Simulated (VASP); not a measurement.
# Hf3NbO: relaxation of cell and atoms with PBE

The system is Hf3NbO.

```
Hf Nb O
1.0
     2.37880    1.37340    4.59946
    -2.37880    1.37340    4.59946
     0.00000   -2.74680    4.59946
Hf Nb O
3 1 1
Direct
  0.50000 0.50000 0.00000
  0.00000 0.50000 0.50000
  0.50000 0.00000 0.50000
  0.50000 0.50000 0.50000
  0.00000 0.00000 0.00000
```

The cell was generated, and may not be a known phase.

```
Program                : VASP 6.6.1
Task                   : relaxation of cell and atoms
Functional             : PBE
Potentials or basis    : VASP PAW PBE potentials, release 64 (Hf_pv, Nb_sv, O)
Cutoff                 : 600 eV
k mesh                 : 6 × 6 × 6
Occupations            : gaussian, width 0.1 eV
Spin                   : no spin polarisation
Dipole correction      : no
Further INCAR settings : ALGO = Normal; EDIFF = 1e-07; IBRION = 2; EDIFFG = -0.04; NSW = 90; ISIF = 3
```

```
Relaxed volume                        : 24.42 Å³/atom
Relaxed cell                          : a = 5.595 Å, b = 5.595 Å, c = 5.595 Å, α = 59.39°, β = 59.39°, γ = 59.39°
Space group after relaxing (to 0.1 Å) : R-3m (No. 166)
Energy gained by relaxing             : 742.6 meV/atom
Ionic steps                           : 9
Pressure after relaxing               : 0.0 GPa
Band gap on the k mesh                : zero (an odd number of electrons rules out a gap without spin polarisation)
```

Step by step:
| step | energy change (eV) | largest force (eV/Å) | pressure (GPa) | volume (Å³) |
| --- | --- | --- | --- | --- |
| 1 | 0.0000 | 0.0000 | 40.40 | 90.16 |
| 2 | -1.9541 | 0.0000 | -11.62 | 162.28 |
| 3 | -3.6478 | 0.0000 | -0.72 | 124.86 |
| 4 | -3.6477 | 0.0000 | -0.32 | 124.09 |
| 5 | -3.6814 | 0.0000 | 0.03 | 122.86 |
| 6 | -3.7063 | 0.0000 | 0.70 | 120.99 |
| 7 | -3.7073 | 0.0000 | 0.92 | 120.47 |
| 8 | -3.7114 | 0.0000 | -0.52 | 123.01 |
| 9 | -3.7132 | 0.0000 | -0.02 | 122.09 |

Final structure:
```
Hf Nb O
1.0
     2.77138    1.60006    4.58895
    -2.77138    1.60006    4.58895
     0.00000   -3.20011    4.58895
Hf Nb O
3 1 1
Direct
  0.50000 0.50000 0.00000
  0.00000 0.50000 0.50000
  0.50000 0.00000 0.50000
  0.50000 0.50000 0.50000
  0.00000 0.00000 0.00000
```

Levels at points of the mesh, in eV from the Fermi level:
```tsv
k point	band 21	band 22	band 23	band 24	band 25	band 26	band 27	band 28
(0.00, 0.00, 0.00)	-2.26	-2.22	-1.14	-1.14	-0.82	-0.82	0.43	3.57
(0.50, 0.00, 0.00)	-1.31	-1.28	-0.87	0.15	0.58	0.69	0.76	0.76
(0.50, 0.50, 0.00)	-0.64	-0.59	-0.49	0.09	0.32	0.36	0.61	0.75
(0.50, 0.50, 0.50)	-1.39	-0.34	-0.33	0.06	0.17	0.17	0.47	0.47
```

It took 24 min on 1 thread of Oxide Virtual Turin-like Processor (shared host), peak memory 0.37 GiB.

Caveat: the volume moved by over 15 % at a fixed basis, so the end points are rough; spin-orbit coupling is left out, which moves the levels of the heavy elements.
